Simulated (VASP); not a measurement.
# Zn2PbF (P4/mmm) in VASP: a series of runs

The runs below take Zn2PbF through single point, relaxation of cell and atoms, with PBE.

Everything below comes from runs of VASP 6.6.1. Logs are shortened: lines on timing, memory, paths and dates and some standing lists are left out, and cuts for length are marked.

## (1) The cell of the first run

The structure is tetragonal, space group P4/mmm (No. 123). Conventional cell: a = 4.086 Å, b = 4.086 Å, c = 4.525 Å, α = 90.00°, β = 90.00°, γ = 90.00°. Within 3.0 Å of Zn (site symmetry 4/mmm) lie 2 Pb at 2.26 Å and 4 Zn at 2.89 Å. Within 3.0 Å of Zn (site symmetry 4/mmm) lie 2 F at 2.26 Å and 4 Zn at 2.89 Å. Pb (site symmetry 4/mmm) has 2 Zn at 2.26 Å and 4 F at 2.89 Å within 3.0 Å. Within 3.0 Å of F (site symmetry 4/mmm) lie 2 Zn at 2.26 Å and 4 Pb at 2.89 Å.

The cell was generated, and may not be a known phase.

## (2) Single point, PBE

Contents of INCAR:

```
SYSTEM = Zn2PbF
  PREC = Accurate
  ENCUT = 520
  EDIFF = 1E-7
  ISMEAR = 0
  SIGMA = 0.1
  LREAL = .FALSE.
  LASPH = .TRUE.
  NELM = 100
  ALGO = Normal
  ISIF = 2
  LWAVE = .FALSE.
  LCHARG = .TRUE.
  GGA = PE
  LELF = .TRUE.
  LVHAR = .TRUE.
  NBANDS = 30
```

Contents of KPOINTS:

```
Automatic mesh
0
G
  4 4 4
  0 0 0
```

Contents of POSCAR:

```
Zn2PbF
1.0
    4.0860826000      0.0000000000      0.0000000000
    0.0000000000      4.0860826000      0.0000000000
    0.0000000000      0.0000000000      4.5246560900
Zn Pb F
2 1 1
Direct
    0.5000000000      0.5000000000      0.0000000000
    0.0000000000      0.0000000000      0.0000000000
    0.5000000000      0.5000000000      0.5000000000
    0.0000000000      0.0000000000      0.5000000000
```

Potentials or basis: VASP PAW PBE potentials, release 64 (Zn, Pb_d, F).

On the command line:

```sh
$ cat potpaw_PBE.64/Zn/POTCAR potpaw_PBE.64/Pb_d/POTCAR potpaw_PBE.64/F/POTCAR > POTCAR
$ mpirun -np 1 vasp_std > vasp.out
```

OUTCAR:

```text
SYSTEM = Zn2PbF
   PREC = Accurate
   ENCUT = 520
   EDIFF = 1E-7
   ISMEAR = 0
   LREAL = .FALSE.
   LASPH = .TRUE.
   NELM = 100
   ISIF = 2
   GGA = PE

 ion  position               nearest neighbor table
   1  0.500  0.500  0.000-   3 2.26   3 2.26   2 2.89   2 2.89   2 2.89   2 2.89
   2  0.000  0.000  0.000-   4 2.26   4 2.26   1 2.89   1 2.89   1 2.89   1 2.89
   3  0.500  0.500  0.500-   1 2.26   1 2.26   4 2.89   4 2.89   4 2.89   4 2.89
   4  0.000  0.000  0.500-   2 2.26   2 2.26   3 2.89   3 2.89   3 2.89   3 2.89

  LATTYP: Found a simple tetragonal cell.
 ALAT       =     4.0860826000
 C/A-ratio  =     1.1073334861

  Lattice vectors:

 A1 = (   4.0860826000,   0.0000000000,   0.0000000000)
 A2 = (   0.0000000000,   4.0860826000,   0.0000000000)
 A3 = (   0.0000000000,   0.0000000000,   4.5246560900)

Analysis of symmetry for initial positions (statically):
=====================================================================
 Subroutine PRICEL returns:
 Original cell was already a primitive cell.

 Routine SETGRP: Setting up the symmetry group for a
 simple tetragonal supercell.

 Subroutine GETGRP returns: Found 16 space group operations
 (whereof 16 operations were pure point group operations)
 out of a pool of 16 trial point group operations.

The static configuration has the point symmetry D_4h.

Analysis of symmetry for dynamics (positions and initial velocities):
=====================================================================
 Subroutine PRICEL returns:
 Original cell was already a primitive cell.

 Routine SETGRP: Setting up the symmetry group for a
 simple tetragonal supercell.

 Subroutine GETGRP returns: Found 16 space group operations
 (whereof 16 operations were pure point group operations)
 out of a pool of 16 trial point group operations.

The dynamic configuration has the point symmetry D_4h.

 Subroutine INISYM returns: Found 16 space group operations
 (whereof 16 operations are pure point group operations),
 and found     1 'primitive' translations

----------------------------------------------------------------------------------------

                                     Primitive cell

  volume of cell :      75.5440

  direct lattice vectors                    reciprocal lattice vectors
     4.086082600  0.000000000  0.000000000     0.244733183  0.000000000  0.000000000
     0.000000000  4.086082600  0.000000000     0.000000000  0.244733183  0.000000000
     0.000000000  0.000000000  4.524656090     0.000000000  0.000000000  0.221011272

  length of vectors
     4.086082600  4.086082600  4.524656090     0.244733183  0.244733183  0.221011272

  position of ions in fractional coordinates (direct lattice)
     0.500000000  0.500000000  0.000000000
     0.000000000  0.000000000  0.000000000
     0.500000000  0.500000000  0.500000000
     0.000000000  0.000000000  0.500000000

  ion indices of the primitive-cell ions
   primitive index   ion index
                 1           1
                 2           2
                 3           3
                 4           4

----------------------------------------------------------------------------------------

 KPOINTS: Automatic mesh

Automatic generation of k-mesh.
 Grid dimensions read from file:
 generate k-points for:    4    4    4

 Generating k-lattice:

  Cartesian coordinates                     Fractional coordinates (reciprocal lattice)
     0.061183296  0.000000000  0.000000000     0.250000000  0.000000000  0.000000000
     0.000000000  0.061183296  0.000000000     0.000000000  0.250000000  0.000000000
     0.000000000  0.000000000  0.055252818     0.000000000  0.000000000  0.250000000

  Length of vectors
     0.061183296  0.061183296  0.055252818

  Shift w.r.t. Gamma in fractional coordinates (k-lattice)
     0.000000000  0.000000000  0.000000000

 Subroutine IBZKPT returns following result:
 ===========================================

 Found     18 irreducible k-points:

 Following reciprocal coordinates:
            Coordinates               Weight
[... 43 lines left out ...]
  ext. energy  EPLUGINS =         0.00000000
  ---------------------------------------------------
  free energy    TOTEN  =        -7.90967763 eV

  energy without entropy =       -7.90028541  energy(sigma->0) =       -7.90498152

 E-fermi :   4.0713     XC(G=0): -10.2629

 val. band max:        4.0295388103   @ k =   0.5000   0.2500   0.2500
 cond. band min:       4.1472639591   @ k =   0.5000   0.0000   0.0000
 fundamental gap:      0.1177251488
 Fermi energy:         4.0713143692

 k-point     1 :       0.0000    0.0000    0.0000
  band No.  band energies     occupation
      1     -19.4314      2.00000
      2     -14.1553      2.00000
      3     -13.6529      2.00000
      4     -13.6529      2.00000
      5     -13.6445      2.00000
      6     -13.5669      2.00000
[... 22 lines left out ...]
     29      12.5103      0.00000
     30      14.5863      0.00000

 k-point     2 :       0.2500    0.0000    0.0000
  band No.  band energies     occupation
      1     -19.4187      2.00000
      2     -14.1553      2.00000
      3     -13.6629      2.00000
      4     -13.6519      2.00000
      5     -13.6244      2.00000
      6     -13.5795      2.00000
[... 22 lines left out ...]
     29      11.5196      0.00000
     30      13.1100      0.00000

 k-point     3 :       0.5000    0.0000    0.0000
  band No.  band energies     occupation
      1     -19.4058      2.00000
      2     -14.1556      2.00000
      3     -13.6729      2.00000
      4     -13.6510      2.00000
      5     -13.6042      2.00000
      6     -13.5921      2.00000
[... 22 lines left out ...]
     29      11.2526      0.00000
     30      12.2828      0.00000

 k-point     4 :       0.2500    0.2500    0.0000
  band No.  band energies     occupation
      1     -19.4132      2.00000
      2     -14.1528      2.00000
      3     -13.6620      2.00000
      4     -13.6614      2.00000
      5     -13.6035      2.00000
      6     -13.5762      2.00000
[... 418 lines left out ...]
     29      14.0735      0.00000
     30      14.2841      0.00000

 k-point    17 :       0.5000    0.2500    0.5000
  band No.  band energies     occupation
      1     -19.3863      2.00000
      2     -13.8848      2.00000
      3     -13.6430      2.00000
      4     -13.6302      2.00000
      5     -13.5807      2.00000
      6     -13.5711      2.00000
[... 22 lines left out ...]
     29      14.7522      0.00000
     30      14.9197      0.00000

 k-point    18 :       0.5000    0.5000    0.5000
  band No.  band energies     occupation
      1     -19.3885      2.00000
      2     -13.8784      2.00000
      3     -13.6407      2.00000
      4     -13.6407      2.00000
      5     -13.5592      2.00000
      6     -13.5517      2.00000
[... 22 lines left out ...]
     29      15.7344      0.00000
     30      18.0293      0.00000

------------------------ aborting loop because EDIFF is reached ----------------------------------------

  FORCE on cell =-STRESS in cart. coord.  units (eV):
  Direction    XX          YY          ZZ          XY          YZ          ZX
  --------------------------------------------------------------------------------------
  -------------------------------------------------------------------------------------
  Total       -1.8076846     -1.8076846     20.4595233      0.0000000      0.0000000      0.0000000
  in kB      -38.3383478    -38.3383478    433.9165694      0.0000000      0.0000000      0.0000000
  external PRESSURE =     119.0799579 kB  Pullay stress =       0.0000000 kB

 VOLUME and BASIS-vectors are now :
 -----------------------------------------------------------------------------
  energy-cutoff  :      520.00
  volume of cell :       75.54
      direct lattice vectors                 reciprocal lattice vectors
     4.086082600  0.000000000  0.000000000     0.244733183  0.000000000  0.000000000
     0.000000000  4.086082600  0.000000000     0.000000000  0.244733183  0.000000000
     0.000000000  0.000000000  4.524656090     0.000000000  0.000000000  0.221011272

 POSITION                                       TOTAL-FORCE (eV/Angst)
 -----------------------------------------------------------------------------------
      2.04304      2.04304      0.00000         0.000000      0.000000      0.000000
      0.00000      0.00000      0.00000         0.000000      0.000000      0.000000
      2.04304      2.04304      2.26233         0.000000      0.000000      0.000000
      0.00000      0.00000      2.26233         0.000000      0.000000      0.000000
 -----------------------------------------------------------------------------------
    total drift:                                0.000000      0.000000      0.000000

  FREE ENERGIE OF THE ION-ELECTRON SYSTEM (eV)
  ---------------------------------------------------
  free  energy   TOTEN  =        -7.9096776276 eV

  energy  without entropy=       -7.9002854074  energy(sigma->0) =       -7.90498152
```

Run time: 38 s. Hardware: 1 thread of Intel Xeon 8481C, shared host; peak memory 0.2 GiB.

Results:

```
Free energy            : -7.9097 eV
Pressure               : 11.9 GPa
Band gap on the k mesh : zero (an odd number of electrons rules out a gap without spin polarisation)
```

Caveat: the k points lie up to 0.38 Å⁻¹ apart, too coarse for converged energies and pressures of a metal; spin-orbit coupling is left out, which moves the levels of the heavy elements.

## (3) Single point, PBE

This run uses another cell than the first one, of 20.07 Å³/atom.

Contents of INCAR:

```
ALGO = Normal
EDIFF = 1E-7
ENCUT = 520
GGA = PE
ISIF = 2
ISMEAR = 0
LASPH = True
LCHARG = False
LREAL = False
LWAVE = False
NBANDS = 30
NELM = 60
PREC = Accurate
SIGMA = 0.1
```

Contents of KPOINTS:

```
k-points
0
Gamma
  4 4 4
```

Contents of POSCAR:

```
Zn2PbF
1.0
    3.7554827316      0.0000000000      0.0000000000
    0.0000000000      3.7554827316      0.0000000000
    0.0000000000      0.0000000000      5.6915624401
Zn Pb F
2 1 1
Direct
    0.5000000000      0.5000000000      0.0000000000
    0.0000000000      0.0000000000      0.0000000000
    0.5000000000      0.5000000000      0.5000000000
    0.0000000000      0.0000000000      0.5000000000
```

Potentials or basis: VASP PAW PBE potentials, release 64 (Zn, Pb_d, F).

On the command line:

```sh
$ cat potpaw_PBE.64/Zn/POTCAR potpaw_PBE.64/Pb_d/POTCAR potpaw_PBE.64/F/POTCAR > POTCAR
$ mpirun -np 1 vasp_std > vasp.out
```

Run time: 34 s. Hardware: 1 thread of Intel Xeon 8481C, shared host; peak memory 0.2 GiB.

It converged, with:

```
Free energy            : -9.9742 eV
Pressure               : 0.0 GPa
Band gap on the k mesh : zero (an odd number of electrons rules out a gap without spin polarisation)
```

Stress tensor (GPa, compression positive):
```
-0.12  0.00  0.00
 0.00 -0.12  0.00
 0.00  0.00  0.18
```

Levels at points of the mesh, in eV from the Fermi level:
| k point | band 18 | band 19 | band 20 | band 21 | band 22 | band 23 | band 24 | band 25 | band 26 | band 27 |
| --- | --- | --- | --- | --- | --- | --- | --- | --- | --- | --- |
| (0.00, 0.00, 0.00) | -5.77 | -5.71 | -5.71 | -5.01 | -1.88 | 2.37 | 2.37 | 4.56 | 5.93 | 5.93 |
| (0.50, 0.00, 0.00) | -5.25 | -5.24 | -4.39 | -4.26 | -2.51 | -1.40 | 0.40 | 3.39 | 3.40 | 6.46 |
| (0.50, 0.50, 0.00) | -6.55 | -6.36 | -5.21 | -1.37 | -1.37 | -0.97 | -0.44 | -0.24 | 2.79 | 2.79 |
| (0.00, 0.00, 0.50) | -6.36 | -5.67 | -5.67 | -4.46 | 1.87 | 1.92 | 2.86 | 2.86 | 4.62 | 4.62 |
| (0.50, 0.00, 0.50) | -5.63 | -5.23 | -5.03 | -3.93 | -3.10 | -1.02 | 3.63 | 3.94 | 4.92 | 5.03 |
| (0.50, 0.50, 0.50) | -6.38 | -6.38 | -5.13 | -2.60 | -1.24 | -1.24 | -0.46 | 1.60 | 1.60 | 4.28 |

Caveat: the k points lie up to 0.42 Å⁻¹ apart, too coarse for converged energies and pressures of a metal; spin-orbit coupling is left out, which moves the levels of the heavy elements.

## (4) Relaxation of cell and atoms, PBE

Contents of INCAR:

```
PREC     = Accurate       # precision mode
ENCUT    = 600            # plane-wave cutoff, eV
EDIFF    = 1E-6           # SCF threshold, eV
ISMEAR   = 0              # smearing method
SIGMA    = 0.1            # smearing width, eV
LREAL    = False          # projectors in reciprocal space
LASPH    = True           # aspherical terms in the spheres
NELM     = 60             # most SCF steps
ALGO     = Normal         # electronic algorithm
ISIF     = 3              # what is computed and relaxed
LWAVE    = False          # write WAVECAR
LCHARG   = False          # write CHGCAR
GGA      = PE             # functional
IBRION   = 2              # ionic algorithm
NSW      = 90             # ionic steps
EDIFFG   = -0.04          # ionic threshold
```

Contents of KPOINTS:

```
regular mesh
0
Gamma
  4 4 4
```

Contents of POSCAR:

```
Zn2PbF
1.0
    4.0860826000      0.0000000000      0.0000000000
    0.0000000000      4.0860826000      0.0000000000
    0.0000000000      0.0000000000      4.5246560900
Zn Pb F
2 1 1
Direct
    0.5000000000      0.5000000000      0.0000000000
    0.0000000000      0.0000000000      0.0000000000
    0.5000000000      0.5000000000      0.5000000000
    0.0000000000      0.0000000000      0.5000000000
```

On the command line:

```sh
$ cat potpaw_PBE.64/Zn/POTCAR potpaw_PBE.64/Pb_d/POTCAR potpaw_PBE.64/F/POTCAR > POTCAR
$ mpirun -np 1 vasp_std > vasp.out
```

It took 2.1 min on 1 thread of Intel Xeon 8481C, shared host; peak memory 0.24 GiB.

Results (log left out):

| Property | Result |
| --- | --- |
| Free energy | -9.9487 eV |
| Relaxed volume | 19.94 Å³/atom |
| Relaxed cell | a = 3.756 Å, b = 3.756 Å, c = 5.652 Å, α = 90.00°, β = 90.00°, γ = 90.00° |
| Space group after relaxing (to 0.1 Å) | P4/mmm (No. 123) |
| Energy gained by relaxing | 509.4 meV/atom |
| Ionic steps | 5 |
| Pressure after relaxing | -0.1 GPa |
| Band gap on the k mesh | zero (an odd number of electrons rules out a gap without spin polarisation) |

The path:
```tsv
step	energy change (eV)	largest force (eV/Å)	pressure (GPa)	volume (Å³)
1	0.0000	0.0000	11.91	75.54
2	-1.8028	0.0000	-4.46	90.13
3	-1.8010	0.0000	-4.23	89.63
4	-2.0075	0.0000	-1.91	82.86
5	-2.0375	0.0000	-0.11	79.75
```

Final structure:
```xyz
4
Lattice="3.7565 0.0000 0.0000 0.0000 3.7565 0.0000 0.0000 0.0000 5.6516" Properties=species:S:1:pos:R:3 pbc="T T T"
Zn    1.8782    1.8782    0.0000
Zn    0.0000    0.0000    0.0000
Pb    1.8782    1.8782    2.8258
F     0.0000    0.0000    2.8258
```

Levels at points of the mesh, in eV from the Fermi level:
| k point | band 20 | band 21 | band 22 | band 23 | band 24 | band 25 |
| --- | --- | --- | --- | --- | --- | --- |
| (0.00, 0.00, 0.00) | -5.70 | -4.94 | -1.86 | 2.36 | 2.36 | 4.57 |
| (0.50, 0.00, 0.00) | -4.39 | -4.25 | -2.45 | -1.40 | 0.45 | 3.37 |
| (0.50, 0.50, 0.00) | -5.20 | -1.36 | -1.36 | -0.96 | -0.45 | -0.17 |
| (0.00, 0.00, 0.50) | -5.66 | -4.42 | 1.98 | 1.98 | 2.87 | 2.87 |
| (0.50, 0.00, 0.50) | -5.04 | -3.93 | -3.05 | -1.01 | 3.76 | 3.95 |
| (0.50, 0.50, 0.50) | -5.12 | -2.62 | -1.23 | -1.23 | -0.42 | 1.61 |

Caveat: the k points lie up to 0.42 Å⁻¹ apart in the final cell, too coarse for converged energies and pressures of a metal; a cell axis changed by over 15 % at a fixed basis, so the end point is rough; spin-orbit coupling is left out, which moves the levels of the heavy elements.

## (5) Single point, PBE

This run uses another cell than the first one, of 19.78 Å³/atom.

Contents of INCAR:

```
PREC = Accurate
ENCUT = 520
EDIFF = 1E-6
ISMEAR = 0
SIGMA = 0.1
LREAL = F
LASPH = T
NELM = 100
ALGO = Normal
ISIF = 2
LWAVE = F
LCHARG = T
GGA = PE
LELF = T
LVHAR = T
NBANDS = 30
```

Contents of KPOINTS:

```
regular mesh
0
Gamma
  12 12 8
```

Contents of POSCAR:

```
Zn2PbF
1.0
    3.7052917876      0.0000000000      0.0000000000
    0.0000000000      3.7052917876      0.0000000000
    0.0000000000      0.0000000000      5.7617027646
Zn Pb F
2 1 1
Direct
    0.5000000000      0.5000000000      0.0000000000
    0.0000000000      0.0000000000      0.0000000000
    0.5000000000      0.5000000000      0.5000000000
    0.0000000000      0.0000000000      0.5000000000
```

On the command line:

```sh
$ cat potpaw_PBE.64/Zn/POTCAR potpaw_PBE.64/Pb_d/POTCAR potpaw_PBE.64/F/POTCAR > POTCAR
$ mpirun -np 1 vasp_std > vasp.out
```

Run time: 2.8 min. Hardware: 1 thread of Intel Xeon 8481C, shared host; peak memory 0.42 GiB.

The run converged. Its results:

```
Free energy            : -10.0177 eV
Pressure               : 0.0 GPa
Band gap on the k mesh : zero (an odd number of electrons rules out a gap without spin polarisation)
```

Levels at points of the mesh, in eV from the Fermi level:
| k point | band 19 | band 20 | band 21 | band 22 | band 23 | band 24 | band 25 | band 26 | band 27 | band 28 |
| --- | --- | --- | --- | --- | --- | --- | --- | --- | --- | --- |
| (0.00, 0.00, 0.00) | -5.89 | -5.89 | -5.24 | -1.94 | 2.47 | 2.47 | 4.80 | 6.07 | 6.07 | 6.15 |
| (0.50, 0.00, 0.00) | -5.37 | -4.47 | -4.40 | -2.61 | -1.39 | 0.31 | 3.21 | 3.62 | 6.57 | 7.52 |
| (0.50, 0.50, 0.00) | -6.45 | -5.34 | -1.47 | -1.47 | -1.00 | -0.33 | -0.26 | 2.79 | 2.79 | 5.24 |
| (0.00, 0.00, 0.50) | -5.86 | -5.86 | -4.65 | 1.56 | 1.87 | 2.89 | 2.89 | 4.87 | 4.87 | 5.77 |
| (0.50, 0.00, 0.50) | -5.36 | -5.08 | -3.90 | -3.32 | -1.05 | 3.41 | 4.15 | 4.70 | 4.82 | 6.26 |
| (0.50, 0.50, 0.50) | -6.61 | -5.26 | -2.49 | -1.38 | -1.38 | -0.53 | 1.68 | 1.68 | 4.20 | 5.60 |

Caveat: spin-orbit coupling is left out, which moves the levels of the heavy elements.

## (6) The runs side by side

| task | cell | k mesh | cutoff (eV) | gap on the mesh (eV) | pressure (GPa) |
| --- | --- | --- | --- | --- | --- |
| single point | a = 4.086, b = 4.086, c = 4.525 Å, 4 atoms | 4 × 4 × 4 | 520 | none | 11.9 |
| single point | a = 3.755, b = 3.755, c = 5.692 Å, 4 atoms | 4 × 4 × 4 | 520 | none | 0.0 |
| relaxation of cell and atoms | relaxed from a = 4.086, b = 4.086, c = 4.525 Å, 4 atoms | 4 × 4 × 4 | 600 | none | -0.1 |
| single point | a = 3.705, b = 3.705, c = 5.762 Å, 4 atoms | 12 × 12 × 8 | 520 | none | 0.0 |

Alike in all rows: level PBE; potentials or basis VASP PAW PBE potentials, release 64 (Zn, Pb_d, F); no spin polarisation; smearing gaussian 0.1 eV.

Caveats: some runs use coarse meshes; spin-orbit coupling is left out, which moves the levels of the heavy elements; a cell axis changed by over 15 % at a fixed basis, so the end point is rough (at least some runs).

Absolute energies hang on the potentials; compare differences alone.

The gap in the log of VASP goes by the Fermi energy; the results here count the filled bands.